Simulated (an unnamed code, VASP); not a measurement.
# Ti7N6 in VASP and in the unnamed code

```
CELL_PARAMETERS angstrom
2.99813 0.00000 0.00000
-1.49907 2.59646 0.00000
0.00000 0.00000 28.68779
ATOMIC_POSITIONS crystal
Ti 0.00000 0.00000 0.24678
Ti 0.33333 0.66667 0.32809
Ti 0.66667 0.33333 0.41497
Ti 0.00000 0.00000 0.50000
Ti 0.33333 0.66667 0.58503
Ti 0.66667 0.33333 0.67191
Ti 0.00000 0.00000 0.75322
N 0.66667 0.33333 0.28486
N 0.00000 0.00000 0.37179
N 0.33333 0.66667 0.45683
N 0.66667 0.33333 0.54317
N 0.00000 0.00000 0.62821
N 0.33333 0.66667 0.71514
```

Alike in both runs: functional PBE; k mesh 18 × 18 × 1; occupations gaussian, width 0.1 eV; no spin polarisation.

The unnamed code relaxed the structure, and its values are those at the end. VASP's run is a single point on that final structure, the one shown.

|  | VASP | unnamed code |
| --- | --- | --- |
| version | VASP 6.6.1 | unnamed code |
| potentials or method | VASP PAW PBE potentials, release 64 (Ti_sv, N) | scalar-relativistic, plane waves, PAW |
| plane-wave cutoff (eV) | 520 | 420 |
| valence electrons in the cell | 114 | 114 |

VASP gave:

* gap on the k mesh at the Fermi level (eV): none
* rms of the force components (eV/Å): 0.008

Q: Which values does the unnamed code return?

A: gap on the k mesh at the Fermi level (eV): none; rms of the force components (eV/Å): 0.003.

A gap of «none» marks a metal or a gap that the smearing closes. The unnamed code's warnings: xc potential rough in thin density.

Run times:

|  | VASP | unnamed code |
| --- | --- | --- |
| wall time | not given | 69 s |
| run on | 1 core | 4 threads |
| processor | Intel Xeon 8259CL | Arm Neoverse V2 |
| launch command | `mpirun -np 1 vasp_std > vasp.out` | `dft run input.yaml --threads 4 --pin off --max-ram 14336MiB --backend cpu --events-out ev --progress --plain --runs-dir out` |

Each run was timed once on a shared host, so it is rough. The unnamed code's time covers its whole relaxation, of 6 steps. The unnamed code was a development build.
